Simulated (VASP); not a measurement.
# CoSi (zincblende type) (F-43m) in VASP: further runs

The runs below take CoSi (zincblende type) through single point, with PBE.

Program: VASP 6.6.1. These are calculated values, not measurements. Logs are shortened: lines on timing, memory, paths and dates and some standing lists are left out, and cuts for length are marked.

## (1) The cell of the first run

Symmetry: F-43m, No. 216, cubic system. Conventional cell: a = 4.914 Å, b = 4.914 Å, c = 4.914 Å, α = 90.00°, β = 90.00°, γ = 90.00°. Co (site symmetry -43m) has 4 Si at 2.13 Å within 2.8 Å. Si (site symmetry -43m) has 4 Co at 2.13 Å within 2.8 Å.

## (2) Single point, PBE

File INCAR:

```
PREC = Accurate
ENCUT = 520
EDIFF = 1E-6
ISMEAR = -1
SIGMA = 0.05
LREAL = F
LASPH = T
NELM = 100
ALGO = Normal
ISIF = 2
LWAVE = F
LCHARG = F
GGA = PE
NBANDS = 14
```

File KPOINTS:

```
Automatic mesh
0
Gamma
  13 13 13
```

File POSCAR:

```
CoSi
1.0
    0.0000000000      2.4571551124      2.4571551124
    2.4571551124      0.0000000000      2.4571551124
    2.4571551124      2.4571551124      0.0000000000
Co Si
1 1
Direct
    0.0000000000      0.0000000000      0.0000000000
    0.2500000000      0.2500000000      0.2500000000
```

Potentials or basis: VASP PAW PBE potentials, release 64 (Co, Si).

Started as:

```console
cat potpaw_PBE.64/Co/POTCAR potpaw_PBE.64/Si/POTCAR > POTCAR
mpirun -np 1 vasp_std > vasp.out
```

OUTCAR:

```text
PREC = Accurate
   ENCUT = 520
   EDIFF = 1E-6
   ISMEAR = -1
   LREAL = F
   LASPH = T
   NELM = 100
   ISIF = 2
   GGA = PE

 ion  position               nearest neighbor table
   1  0.000  0.000  0.000-   2 2.13   2 2.13   2 2.13   2 2.13
   2  0.250  0.250  0.250-   1 2.13   1 2.13   1 2.13   1 2.13

  LATTYP: Found a face centered cubic cell.
 ALAT       =     4.9143102248

  Lattice vectors:

 A1 = (   0.0000000000,   2.4571551124,   2.4571551124)
 A2 = (   2.4571551124,   0.0000000000,   2.4571551124)
 A3 = (   2.4571551124,   2.4571551124,   0.0000000000)

Analysis of symmetry for initial positions (statically):
=====================================================================
 Subroutine PRICEL returns:
 Original cell was already a primitive cell.

 Routine SETGRP: Setting up the symmetry group for a
 face centered cubic supercell.

 Subroutine GETGRP returns: Found 24 space group operations
 (whereof 24 operations were pure point group operations)
 out of a pool of 48 trial point group operations.

The static configuration has the point symmetry T_d .

Analysis of symmetry for dynamics (positions and initial velocities):
=====================================================================
 Subroutine PRICEL returns:
 Original cell was already a primitive cell.

 Routine SETGRP: Setting up the symmetry group for a
 face centered cubic supercell.

 Subroutine GETGRP returns: Found 24 space group operations
 (whereof 24 operations were pure point group operations)
 out of a pool of 48 trial point group operations.

The dynamic configuration has the point symmetry T_d .

 Subroutine INISYM returns: Found 24 space group operations
 (whereof 24 operations are pure point group operations),
 and found     1 'primitive' translations

----------------------------------------------------------------------------------------

                                     Primitive cell

  volume of cell :      29.6707

  direct lattice vectors                    reciprocal lattice vectors
     0.000000000  2.457155112  2.457155112    -0.203487357  0.203487357  0.203487357
     2.457155112  0.000000000  2.457155112     0.203487357 -0.203487357  0.203487357
     2.457155112  2.457155112  0.000000000     0.203487357  0.203487357 -0.203487357

  length of vectors
     3.474942085  3.474942085  3.474942085     0.352450441  0.352450441  0.352450441

  position of ions in fractional coordinates (direct lattice)
     0.000000000  0.000000000  0.000000000
     0.250000000  0.250000000  0.250000000

  ion indices of the primitive-cell ions
   primitive index   ion index
                 1           1
                 2           2

----------------------------------------------------------------------------------------

 KPOINTS: Automatic mesh

Automatic generation of k-mesh.
 Grid dimensions read from file:
 generate k-points for:   13   13   13

 Generating k-lattice:

  Cartesian coordinates                     Fractional coordinates (reciprocal lattice)
    -0.015652874  0.015652874  0.015652874     0.076923077  0.000000000  0.000000000
     0.015652874 -0.015652874  0.015652874     0.000000000  0.076923077  0.000000000
     0.015652874  0.015652874 -0.015652874     0.000000000  0.000000000  0.076923077

  Length of vectors
     0.027111572  0.027111572  0.027111572

  Shift w.r.t. Gamma in fractional coordinates (k-lattice)
     0.000000000  0.000000000  0.000000000

 Subroutine IBZKPT returns following result:
 ===========================================

 Found     84 irreducible k-points:

 Following reciprocal coordinates:
            Coordinates               Weight
  0.000000  0.000000  0.000000      1.000000
  0.076923  0.000000  0.000000      8.000000
  0.153846  0.000000  0.000000      8.000000
  0.230769  0.000000  0.000000      8.000000
  0.307692  0.000000  0.000000      8.000000
  0.384615  0.000000  0.000000      8.000000
[... 16 lines left out ...]
  0.384615  0.153846  0.000000     24.000000
  0.461538  0.153846  0.000000     24.000000
 [... further k-points ...]
   k-points           NKPTS =     84   k-points in BZ     NKDIM =     84   number of bands    NBANDS=     14
   number of dos      NEDOS =    301   number of ions     NIONS =      2
   total plane-waves  NPLWV =  21952
   dimension x,y,z NGX =    28 NGY =   28 NGZ =   28
   dimension x,y,z NGXF=    56 NGYF=   56 NGZF=   56
   ions per type =               1   1
   NGX,Y,Z   is equivalent  to a cutoff of  13.40, 13.40, 13.40 a.u.
   NGXF,Y,Z  is equivalent  to a cutoff of  26.79, 26.79, 26.79 a.u.
 SYSTEM =  unknown system
   PREC   = accura    normal or accurate (medium, high low for compatibility)
   ISTART =      0    job   : 0-new  1-cont  2-samecut
   ICHARG =      2    charge: 1-file 2-atom 10-const
   ISPIN  =      1    spin polarized calculation?
   LNONCOLLINEAR =      F non collinear calculations
   LSORBIT =      F    spin-orbit coupling
   LASPH  =      T    aspherical Exc in radial PAW
   ENCUT  =  520.0 eV  38.22 Ry    6.18 a.u.   6.46  6.46  6.46*2*pi/ulx,y,z
   NELM   =    100;   NELMIN=  2; NELMDL= -5     # of ELM steps
   EDIFF  = 0.1E-05   stopping-criterion for ELM
   LREAL  =      F    real-space projection
   EDIFFG = 0.1E-04   stopping-criterion for IOM
   NSW    =      0    number of steps for IOM
   IBRION =     -1    ionic relax: 0-MD 1-quasi-New 2-CG
   NFREE  =      0    steps in history (QN), initial steepest desc. (CG)
   ISIF   =      2    stress and relaxation
   ISYM   =      2    0-nonsym 1-usesym 2-fastsym
   POTIM  = 0.5000    time-step for ionic-motion
   TEBEG  =    0.0;   TEEND  =   0.0 temperature during run
   PSTRESS=    0.0 pullay stress
   NELECT =      13.0000    total number of electrons
   NUPDOWN=      -1.0000    fix difference up-down
   EMIN   =  10.00;   EMAX   =-10.00  energy-range for DOS
   EFERMI =   0.00;   METHOD = LEGACY
   ISMEAR =    -1;   SIGMA  =   0.05  broadening in eV -4-tet -1-fermi 0-gaus
   EFERMI_NEDOS =   21; number of points for ismear=-14 and -15
   IALGO  =     38    algorithm
   IMIX   =      4    mixing-type and parameters
     AMIX     =   0.40;   BMIX     =  1.00
     AMIX_MAG =   1.60;   BMIX_MAG =  1.00
  volume/ion in A,a.u.               =      14.84       100.11
  Fermi-wavevector in a.u.,A,eV,Ry     =   1.243407  2.349699 21.035443  1.546061
  Thomas-Fermi vector in A             =   2.377719
   LORBIT       =      0    0 simple, 1 ext, 2 COOP (PROOUT), +10 PAW based schemes
   GGA     = PE    functional components
   LHFCALC =     F    Hartree Fock is set to
   AEXX    =    0.0000 exact exchange contribution
   IVDW    =     0    specifies the selected vdW correction
   LEPSILON=     F    determine dielectric tensor
   LRPA    =     F    only Hartree local field effects (RPA)
 non-spin polarized calculation
  energy-cutoff  :      520.00
  volume of cell :       29.67
 maximum number of plane-waves:       821
 NGX is ok and might be reduce to    28
   NGX = 13   NGY = 13   NGZ = 13

 number of electron      12.9999995 magnetization

 Free energy of the ion-electron system (eV)
  ---------------------------------------------------
  ext. energy  EPLUGINS =         0.00000000
  ---------------------------------------------------
  free energy    TOTEN  =       -11.60254190 eV

  energy without entropy =      -11.59622747  energy(sigma->0) =      -11.59938468

 E-fermi :   7.1880     XC(G=0): -11.0302

 val. band max:        7.1201255898   @ k =  -0.3077   0.3077   0.0769
 cond. band min:       7.2530063399   @ k =   0.4615   0.3077   0.0000
 fundamental gap:      0.1328807501
 Fermi energy:         7.1880028961

 k-point     1 :       0.0000    0.0000    0.0000
  band No.  band energies     occupation
      1      -3.3016      2.00000
      2       4.5874      2.00000
      3       4.5874      2.00000
      4       4.5874      2.00000
      5       5.9765      2.00000
      6       5.9765      2.00000
      7      14.3943      0.00000
      8      14.3943      0.00000
      9      14.3943      0.00000
     10      15.2647      0.00000
     11      15.2647      0.00000
     12      15.2647      0.00000
     13      17.2726      0.00000
     14      21.5706      0.00000

 k-point     2 :       0.0769    0.0000    0.0000
  band No.  band energies     occupation
      1      -3.2003      2.00000
      2       4.5340      2.00000
      3       4.6120      2.00000
      4       4.6120      2.00000
      5       5.9658      2.00000
      6       5.9658      2.00000
      7      13.0624      0.00000
      8      13.9740      0.00000
      9      13.9740      0.00000
     10      15.7290      0.00000
     11      15.7290      0.00000
     12      15.9049      0.00000
     13      17.7227      0.00000
     14      20.9905      0.00000

 k-point     3 :       0.1538    0.0000    0.0000
  band No.  band energies     occupation
      1      -2.9008      2.00000
      2       4.3758      2.00000
      3       4.6753      2.00000
      4       4.6753      2.00000
      5       5.9465      2.00000
      6       5.9465      2.00000
      7      11.2492      0.00000
      8      13.3587      0.00000
      9      13.3587      0.00000
     10      16.0630      0.00000
     11      16.3822      0.00000
     12      16.3822      0.00000
     13      18.6332      0.00000
     14      20.3073      0.00000
[... 324 lines left out ...]
 k-point    23 :       0.3846    0.1538    0.0000
  band No.  band energies     occupation
      1      -1.2381      2.00000
      2       3.5913      2.00000
      3       4.7623      2.00000
      4       4.9297      2.00000
      5       5.8358      2.00000
      6       6.2036      2.00000
      7       7.7302      0.00004
      8      10.7008      0.00000
      9      11.1152      0.00000
     10      14.7650      0.00000
     11      17.3213      0.00000
     12      18.1893      0.00000
     13      18.8152      0.00000
     14      22.0580      0.00000

 k-point    24 :       0.4615    0.1538    0.0000
  band No.  band energies     occupation
      1      -0.5875      2.00000
      2       3.1809      2.00000
      3       4.6874      2.00000
      4       4.9516      2.00000
      5       6.0160      2.00000
      6       6.2172      2.00000
      7       6.8350      1.99828
      8      10.5139      0.00000
      9      10.6574      0.00000
     10      14.7038      0.00000
     11      17.6214      0.00000
     12      17.7614      0.00000
     13      19.8379      0.00000
     14      21.9972      0.00000

 [... further k-points ...]

------------------------ aborting loop because EDIFF is reached ----------------------------------------

  FORCE on cell =-STRESS in cart. coord.  units (eV):
  Direction    XX          YY          ZZ          XY          YZ          ZX
  --------------------------------------------------------------------------------------
  -------------------------------------------------------------------------------------
  Total        2.5856367      2.5856367      2.5856367      0.0000000      0.0000000      0.0000000
  in kB      139.6208793    139.6208793    139.6208793      0.0000000      0.0000000      0.0000000
  external PRESSURE =     139.6208793 kB  Pullay stress =       0.0000000 kB

 VOLUME and BASIS-vectors are now :
 -----------------------------------------------------------------------------
  energy-cutoff  :      520.00
  volume of cell :       29.67
      direct lattice vectors                 reciprocal lattice vectors
     0.000000000  2.457155112  2.457155112    -0.203487357  0.203487357  0.203487357
     2.457155112  0.000000000  2.457155112     0.203487357 -0.203487357  0.203487357
     2.457155112  2.457155112  0.000000000     0.203487357  0.203487357 -0.203487357

 POSITION                                       TOTAL-FORCE (eV/Angst)
 -----------------------------------------------------------------------------------
      0.00000      0.00000      0.00000         0.000000      0.000000     -0.000000
      1.22858      1.22858      1.22858        -0.000000     -0.000000      0.000000
 -----------------------------------------------------------------------------------
    total drift:                                0.000001      0.000001      0.000001

  FREE ENERGIE OF THE ION-ELECTRON SYSTEM (eV)
  ---------------------------------------------------
  free  energy   TOTEN  =       -11.6025418963 eV

  energy  without entropy=      -11.5962274695  energy(sigma->0) =      -11.59938468
```

Run time: 37 s. Hardware: 1 thread of Intel Xeon 8259CL, shared host; peak memory 0.18 GiB.

What came out:

```yaml
Free_energy: -11.6025 eV
Pressure: 14.0 GPa
Band_gap_on_the_k_mesh: zero (an odd number of electrons rules out a gap without spin polarisation)
```

Levels at points of the mesh, in eV from the Fermi level:
```
           k point  band 4  band 5  band 6  band 7  band 8  band 9
(0.00, 0.00, 0.00)   -2.60   -1.21   -1.21    7.21    7.21    7.21
```

Caveat: the cell stands under pressure; the run has no spin polarisation.

(Part 1 of 2 ends here.)
